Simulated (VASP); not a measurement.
Li:

```
CELL_PARAMETERS angstrom
2.85771 0.00000 0.00000
0.00000 2.85771 0.00000
0.00000 0.00000 2.85771
ATOMIC_POSITIONS crystal
Li 0.00000 0.00000 0.00000
```

This isn't the form of Li at room conditions, which is bcc.

| Item | Value |
| --- | --- |
| Program | VASP 6.6.1 |
| Task | relaxation of cell and atoms |
| Functional | PBE |
| Potentials or basis | VASP PAW PBE potentials, release 64 (Li_sv) |
| Cutoff | 750 eV |
| k mesh | 11 × 11 × 11 |
| Occupations | fermi-dirac, width 0.1 eV |
| Spin | no spin polarisation |

At the start: pressure -1.4 GPa; volume 23.34 Å³/atom.

Task: Where does the relaxation end?

Result: Over 5 steps the energy falls by 14.5 meV/atom and the volume is 20.39 Å³/atom (-12.6 %); space group Pm-3m (No. 221, to 0.1 Å) before and after.

The path:
| step | energy change (eV) | largest force (eV/Å) | pressure (GPa) | volume (Å³) |
| --- | --- | --- | --- | --- |
| 1 | 0.0000 | 0.0000 | -1.40 | 23.34 |
| 2 | -0.0055 | 0.0000 | -1.16 | 22.65 |
| 3 | -0.0133 | 0.0000 | -0.47 | 21.15 |
| 4 | -0.0055 | 0.0000 | 1.54 | 18.33 |
| 5 | -0.0145 | 0.0000 | -0.04 | 20.39 |

Final structure:
```
Li
1.0
     2.73193    0.00000    0.00000
     0.00000    2.73193    0.00000
     0.00000    0.00000    2.73193
Li
1
Direct
  0.00000 0.00000 0.00000
```

The PBE cell relaxation behind this took 28 s of wall time on one MPI rank of Intel Xeon 8481C. Command: `mpirun -np 1 vasp_std > vasp.out`. The host was shared with other jobs, which can slow a run.
